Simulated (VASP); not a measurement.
Wanted: the native input for a VASP 6.6.1 run.

```
Task                   : relaxation of cell and atoms
Functional             : LDA
Potentials or basis    : VASP PAW LDA potentials, release 64 (Pd)
Cutoff                 : 500 eV
k mesh                 : 9 × 9 × 5
Occupations            : fermi-dirac, width 0.05 eV
Spin                   : no spin polarisation
Target pressure        : 10 GPa
Dipole correction      : no
Further INCAR settings : ALGO = Normal; EDIFF = 1e-07; IBRION = 2; EDIFFG = -0.01; NSW = 80; ISIF = 3
```

The structure of Pd lies in POSCAR:

```
Pd
1.0
    2.7500000000      0.0000000000      0.0000000000
   -1.3750000000      2.3815698604      0.0000000000
    0.0000000000      0.0000000000      4.4907500000
Pd
2
Direct
    0.3333333333      0.6666666667      0.2500000000
    0.6666666667      0.3333333333      0.7500000000
```

This isn't the form of Pd at room conditions, which is fcc.

The input as run:

INCAR

```
SYSTEM = Pd
PREC = Accurate ; ENCUT = 500
EDIFF = 1E-7 ; ISMEAR = -1
SIGMA = 0.05 ; LREAL = .False.
LASPH = .True. ; NELM = 120
ALGO = Normal ; ISIF = 3
LWAVE = .False. ; LCHARG = .False.
GGA = CA ; IBRION = 2
NSW = 80 ; EDIFFG = -0.01
PSTRESS = 100.0 ; GGA_COMPAT = .False.
NELMIN = 4
```

KPOINTS

```
Automatic mesh
0
Gamma
  9 9 5
  0 0 0
```

Potentials or basis: VASP PAW LDA potentials, release 64 (Pd).

Command:

```bash
$ cat potpaw_LDA.64/Pd/POTCAR > POTCAR
$ mpirun -np 1 vasp_std > vasp.out
```

It gave:

```yaml
Relaxed_volume: 13.67 Å³/atom
Relaxed_cell: a = 2.659 Å, b = 2.659 Å, c = 4.464 Å, α = 90.00°, β = 90.00°, γ = 120.00°
Space_group_after_relaxing_to_0.1_Å: P6_3/mmc (No. 194)
Energy_change_on_relaxing_the_run_minimises_the_enthalpy: +3.7 meV/atom
Ionic_steps: 10
Pressure_after_relaxing: 10.0 GPa
Band_gap_on_the_k_mesh: zero (bands 10 and 11 overlap by 0.79 eV)
```

Caveat: the cell is relaxed towards a set pressure, so the run minimises the enthalpy, not the energy.

Wall time 110 s on 1 thread of Intel Xeon 8481C (shared host), peak memory 0.14 GiB.
